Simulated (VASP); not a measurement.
Si4W, 5 atoms in the cell. It takes space group I4/m (No. 87, tetragonal). Conventional cell: a = 6.208 Å, b = 6.208 Å, c = 3.594 Å, α = 90.00°, β = 90.00°, γ = 90.00°. Si (site symmetry m) has 9 Si at 2.60 to 2.94 Å and 3 W at 2.66 to 2.75 Å within 3.4 Å. Within 3.5 Å of W (site symmetry 4/m) lie 12 Si at 2.66 to 2.75 Å. 

- Program: VASP 6.6.1
- Task: single point
- Functional: PBE
- Potentials or basis: VASP PAW PBE potentials, release 64 (Si, W_sv)
- Cutoff: 500 eV
- k mesh: 5 × 5 × 5
- Occupations: gaussian, width 0.2 eV
- Spin: no spin polarisation
- Dipole correction: no
- Further INCAR settings: ALGO = Normal; EDIFF = 1e-06; NBANDS = 23

Potentials or basis: VASP PAW PBE potentials, release 64 (Si, W_sv).

The run is started by

```sh
$ cat potpaw_PBE.64/Si/POTCAR potpaw_PBE.64/W_sv/POTCAR > POTCAR
$ mpirun -np 1 vasp_std > vasp.out
```

Hardware: 1 thread of Intel(R) Xeon(R) 6975P-C (Granite Rapids), on a shared host.

How long does it take, and how much memory?

Run time: 15 s on 1 thread of Intel(R) Xeon(R) 6975P-C (Granite Rapids), with other jobs on the host, peak memory 0.2 GiB. Counts: scf iterations 13, k points 21.
